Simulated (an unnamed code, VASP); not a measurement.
## One calculation of Ga2O3, two programs

File POSCAR:

```
Ga2O3
1.0
    6.1879867174     -1.5346165239      0.0024466130
    6.1879867174      1.5346165239      0.0024466130
   -1.4021101523      0.0000000000      5.6958312578
Ga O
4 6
Direct
    0.0905077044      0.0905077044      0.7947690581
    0.9094922956      0.9094922956      0.2052309419
    0.6587425295      0.6587425295      0.3144411420
    0.3412574705      0.3412574705      0.6855588580
    0.1642078127      0.1642078127      0.1091294890
    0.8357921873      0.8357921873      0.8908705110
    0.1733453342      0.1733453342      0.5635363169
    0.8266546658      0.8266546658      0.4364636831
    0.4962966922      0.4962966922      0.2562516311
    0.5037033078      0.5037033078      0.7437483689
```

INCAR.step1

```
PREC     = Accurate       # precision mode
ENCUT    = 520            # plane-wave cutoff, eV
ISMEAR   = 0              # smearing method
SIGMA    = 0.01           # smearing width, eV
LREAL    = F              # projectors in reciprocal space
LASPH    = T              # aspherical terms in the spheres
NELM     = 60             # most SCF steps
NBANDS   = 55             # bands
GGA      = PE             # functional
ALGO     = Normal         # electronic algorithm
EDIFF    = 1E-4           # SCF threshold, eV
LWAVE    = T              # write WAVECAR
LCHARG   = F              # write CHGCAR
```

File INCAR.step2:

```
PREC     = Accurate       # precision mode
ENCUT    = 520            # plane-wave cutoff, eV
EDIFF    = 1E-6           # SCF threshold, eV
ISMEAR   = 0              # smearing method
SIGMA    = 0.01           # smearing width, eV
LREAL    = F              # projectors in reciprocal space
LASPH    = T              # aspherical terms in the spheres
NELM     = 60             # most SCF steps
ALGO     = Normal         # electronic algorithm
ISIF     = 2              # what is computed and relaxed
LWAVE    = F              # write WAVECAR
LCHARG   = F              # write CHGCAR
METAGGA  = R2SCAN         # meta-GGA
LMIXTAU  = T            
NBANDS   = 55             # bands
ISTART   = 1
```

File KPOINTS:

```
Automatic mesh
0
Gamma
  8 8 4
```

Input for the unnamed code:

```yaml
crystal:
  lattice:
    - [6.1879867174, -1.5346165239, 0.002446613]
    - [6.1879867174, 1.5346165239, 0.002446613]
    - [-1.4021101523, 0.0, 5.6958312578]
  atoms:
    - { symbol: Ga, position: [0.0905077044, 0.0905077044, 0.7947690581] }
    - { symbol: Ga, position: [0.9094922956, 0.9094922956, 0.2052309419] }
    - { symbol: Ga, position: [0.6587425295, 0.6587425295, 0.314441142] }
    - { symbol: Ga, position: [0.3412574705, 0.3412574705, 0.685558858] }
    - { symbol: O, position: [0.1642078127, 0.1642078127, 0.109129489] }
    - { symbol: O, position: [0.8357921873, 0.8357921873, 0.890870511] }
    - { symbol: O, position: [0.1733453342, 0.1733453342, 0.5635363169] }
    - { symbol: O, position: [0.8266546658, 0.8266546658, 0.4364636831] }
    - { symbol: O, position: [0.4962966922, 0.4962966922, 0.2562516311] }
    - { symbol: O, position: [0.5037033078, 0.5037033078, 0.7437483689] }
kpoints:
  mp_grid: { grid: [8, 8, 4] }
hamiltonian:
  xc: r2scan
scf:
  occupations: { method: fixed }
  n_extra_bands: 6
output:
  forces: true
  stress: true
  eigenvalues: true
```

Alike in both runs: task single point; functional r2SCAN; k mesh 8 × 8 × 4; no spin polarisation.

|  | VASP | unnamed code |
| --- | --- | --- |
| version | VASP 6.6.1 | unnamed code |
| potentials or method | VASP PAW PBE potentials, release 64 (Ga_d, O) | plane waves, PAW |
| plane-wave cutoff (eV) | 520 | 500 |
| occupations | gaussian, width 0.01 eV | fixed |
| valence electrons in the cell | 88 | 88 |

```csv
,VASP,unnamed code,unnamed code less VASP
gap on the k mesh at the Fermi level (eV),2.74,2.75,+0.019
pressure (GPa),-4.2,-5.9,-1.65
"traceless stress, the component that is largest in VASP (GPa)",0.25,0.36,+0.112
rms of the force components (eV/Å),0.037,0.061,+0.0239
```

VASP's potentials were made for PBE, not for r2SCAN. Atom by atom the forces differ by 0.035 eV/Å (rms over components).

Cost of the runs:

|  | unnamed code | VASP |
| --- | --- | --- |
| wall time | 35 s | not given |
| run on | 2 threads | 1 core |
| processor | Arm Neoverse V1 | AMD EPYC 9R45 (Zen 5) |
| launch command | `dft run input.yaml --threads 2 --pin off --max-ram 3686MiB --backend cpu --events-out ev --progress --plain --runs-dir out` | `mpirun -np 1 vasp_std > vasp.out` |

Each time is that of a single run on a host shared with other jobs, which can slow it. A time includes anything else that the run computed. The unnamed code was a development build. These times show the scale of the cost.
